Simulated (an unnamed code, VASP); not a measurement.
**One calculation of HC12, two programs**

The input INCAR:

```
SYSTEM = HC12
ALGO = Normal
DIPOL = 0.5 0.5 0.302
EDIFF = 1E-7
ENCUT = 520
GGA = CA
IDIPOL = 3
ISIF = 2
ISMEAR = 0
LASPH = .TRUE.
LCHARG = .FALSE.
LDIPOL = .TRUE.
LREAL = Auto
LWAVE = .FALSE.
NBANDS = 68
NELM = 100
PREC = Accurate
SIGMA = 0.05
```

File KPOINTS:

```
k-points
0
G
  6 4 1
  0 0 0
```

The input POSCAR:

```
HC12
1.0
    4.8892663280      0.0000000000      0.0000000000
   -2.4446331640      6.7739291692      0.0000000000
    0.0000000000      0.0000000000     22.7684096771
C H
24 2
Direct
    0.4020794403      0.3041588806      0.1756820110
    0.4020794403      0.8041588805      0.1756820110
    0.9020794403      0.3041588806      0.1756820110
    0.9020794403      0.8041588805      0.1756820110
    0.1630408159      0.3260816317      0.2059829668
    0.1630408159      0.8260816317      0.2059829668
    0.6630408159      0.3260816317      0.2059829668
    0.6630408159      0.8260816317      0.2059829668
    0.1846395683      0.3692791367      0.2666259491
    0.1846395683      0.8692791367      0.2666259491
    0.6846395683      0.3692791367      0.2666259491
    0.6846395683      0.8692791367      0.2666259491
    0.4461625696      0.3923265051      0.2960492075
    0.4461625696      0.8923265051      0.2960492075
    0.9461625696      0.3923265051      0.2960492075
    0.9461625696      0.8923265051      0.2960492075
    0.4715644646      0.4431294558      0.3591099590
    0.4715644646      0.9431294558      0.3591099590
    0.9715644646      0.4431294558      0.3591099590
    0.9715644646      0.9431294558      0.3591099590
    0.2327030006      0.4654044969      0.3851129614
    0.2327030006      0.9654044969      0.3851129614
    0.7327030006      0.4654044969      0.3851129614
    0.7327030006      0.9654044969      0.3851129614
    0.2327030006      0.9133323862      0.5432267713
    0.2327030006      1.0174766075      0.5432267713
```

Input for the unnamed code:

```yaml
crystal:
  lattice:
    - [4.889266328, 0.0, 0.0]
    - [-2.444633164, 6.7739291692, 0.0]
    - [0.0, 0.0, 22.7684096771]
  atoms:
    - { symbol: C, position: [0.4020794403, 0.3041588806, 0.175682011] }
    - { symbol: C, position: [0.4020794403, 0.8041588805, 0.175682011] }
    - { symbol: C, position: [0.9020794403, 0.3041588806, 0.175682011] }
    - { symbol: C, position: [0.9020794403, 0.8041588805, 0.175682011] }
    - { symbol: C, position: [0.1630408159, 0.3260816317, 0.2059829668] }
    - { symbol: C, position: [0.1630408159, 0.8260816317, 0.2059829668] }
    - { symbol: C, position: [0.6630408159, 0.3260816317, 0.2059829668] }
    - { symbol: C, position: [0.6630408159, 0.8260816317, 0.2059829668] }
    - { symbol: C, position: [0.1846395683, 0.3692791367, 0.2666259491] }
    - { symbol: C, position: [0.1846395683, 0.8692791367, 0.2666259491] }
    - { symbol: C, position: [0.6846395683, 0.3692791367, 0.2666259491] }
    - { symbol: C, position: [0.6846395683, 0.8692791367, 0.2666259491] }
    - { symbol: C, position: [0.4461625696, 0.3923265051, 0.2960492075] }
    - { symbol: C, position: [0.4461625696, 0.8923265051, 0.2960492075] }
    - { symbol: C, position: [0.9461625696, 0.3923265051, 0.2960492075] }
    - { symbol: C, position: [0.9461625696, 0.8923265051, 0.2960492075] }
    - { symbol: C, position: [0.4715644646, 0.4431294558, 0.359109959] }
    - { symbol: C, position: [0.4715644646, 0.9431294558, 0.359109959] }
    - { symbol: C, position: [0.9715644646, 0.4431294558, 0.359109959] }
    - { symbol: C, position: [0.9715644646, 0.9431294558, 0.359109959] }
    - { symbol: C, position: [0.2327030006, 0.4654044969, 0.3851129614] }
    - { symbol: C, position: [0.2327030006, 0.9654044969, 0.3851129614] }
    - { symbol: C, position: [0.7327030006, 0.4654044969, 0.3851129614] }
    - { symbol: C, position: [0.7327030006, 0.9654044969, 0.3851129614] }
    - { symbol: H, position: [0.2327030006, 0.9133323862, 0.5432267713] }
    - { symbol: H, position: [0.2327030006, 1.0174766075, 0.5432267713] }
basis:
  ecutwfc: 420
kpoints:
  mp_grid: { grid: [6, 4, 1] }
hamiltonian:
  xc: lda
  pseudopotentials: { kind: paw, paw: { folder: soft_1 } }
scf:
  occupations: { method: gaussian, width: 0.05 }
output:
  forces: true
  eigenvalues: true
efield:
  axis: 3
  dipole_correction: true
  ramp_width: 0.04
```

Alike in both runs: task single point; functional LDA; k mesh 6 × 4 × 1; occupations gaussian, width 0.05 eV; no spin polarisation.

```csv
,VASP,unnamed code
version,VASP 6.6.1,unnamed code
potentials or method,"VASP PAW LDA potentials, release 64 (C, H), cutoff 520 eV","scalar-relativistic, plane waves, PAW"
valence electrons in the cell,98,98
```

VASP gave:

| Property | Result |
| --- | --- |
| gap on the k mesh at the Fermi level (eV) | none |
| rms of the force components (eV/Å) | 0.978 |

Q: Estimate the unnamed code's values.

A: gap on the k mesh at the Fermi level (eV): none; rms of the force components (eV/Å): 0.983.

LDA's correlation is that of Perdew and Zunger in VASP and of Perdew and Wang (1992) in the unnamed code. Atom by atom the forces differ by 0.022 eV/Å (rms over components). A gap of «none» marks a metal or a gap that the smearing closes.

Time and hardware:

|  | unnamed code | VASP |
| --- | --- | --- |
| wall time | 80 s | not given |
| run on | 2 threads | 1 core |
| processor | Arm Neoverse N1 | Intel Xeon Platinum 8559C (Emerald Rapids) |
| launch command | `dft run input.yaml --threads 2 --pin off --max-ram 6144MiB --backend cpu --events-out ev --progress --plain --runs-dir out` | `mpirun -np 1 vasp_std > vasp.out` |

Each run was timed once on a host shared with other jobs, which can slow it. A time includes anything else that the run computed. The unnamed code was a development build.
